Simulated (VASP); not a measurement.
A run of VASP 6.6.1 is set up as follows.

INCAR

```
ALGO = Normal ; EDIFF = 1E-6
ENCUT = 400 ; GGA = CA
GGA_COMPAT = False ; ISIF = 2
ISMEAR = -1 ; LASPH = True
LCHARG = False ; LREAL = False
LWAVE = False ; NBANDS = 38
NELM = 120 ; NELMDL = -8
PREC = Accurate ; SIGMA = 0.05
```

File KPOINTS:

```
k-points
0
Gamma
  2 2 1
```

POSCAR

```
Al
1.0
    8.1000000000      0.0000000000      0.0000000000
    0.0000000000      5.7275650000      0.0000000000
    0.0000000000      0.0000000000     17.2956740000
Al
16
Direct
    0.2500000000      0.2500015277      0.0578179260
    0.7500000000      0.2500015277      0.0578179260
    0.2500000000      0.7500045831      0.0578179260
    0.7500000000      0.7500045831      0.0578179260
   -0.0060000000      0.0349712312      0.1287547395
    0.4830864198     -0.0215798511      0.1216431346
   -0.0381851852      0.5170085368      0.1259563519
    0.5173209877      0.4517452006      0.1263148230
    0.2333209877      0.2891630213      0.2350934690
    0.7492469136      0.2419003538      0.2040510246
    0.1899753086      0.7669751456      0.2243219894
    0.7620370370      0.7747445904      0.2043979321
   -0.0227654321      0.0374504698      0.2950390947
    0.4824814815      0.0649141476      0.2915468920
   -0.0595061728      0.5439484318      0.2899164265
    0.5250987654      0.5434770273      0.2897545363
```

Potentials or basis: VASP PAW LDA potentials, release 64 (Al).

Command:

```bash
$ cat potpaw_LDA.64/Al/POTCAR > POTCAR
$ mpirun -np 1 vasp_std > vasp.out
```

Predict the largest force.

1.812 eV/Å.

Predict the band gap on the k mesh.

zero (bands 24 and 25 overlap by 0.18 eV).

Forces on the atoms (eV/Å):
```
Al  -0.311  0.432  0.211
Al  -0.054 -0.558 -1.149
Al  -0.643 -0.514  0.235
Al  -0.585  0.600 -0.752
Al   0.456 -0.435 -0.041
Al   0.785 -0.099  0.657
Al   1.753 -0.094  0.450
Al  -0.915  0.993  0.422
Al  -0.295  0.367 -0.648
Al  -0.290  0.142  0.971
Al   1.112 -0.067 -0.435
Al  -1.294  0.564  0.095
Al  -0.328  0.099  0.113
Al   0.378 -0.668 -0.188
Al   0.397 -0.858  0.427
Al  -0.167  0.097 -0.369
```

Caveat: the k points lie up to 0.55 Å⁻¹ apart; there is no dipole correction, which matters where the two faces differ.

The LDA single point behind this (16 atoms in its input) took 2.6 min on one MPI rank of Intel Xeon 8481C. The host was shared with other jobs, which can slow a run.
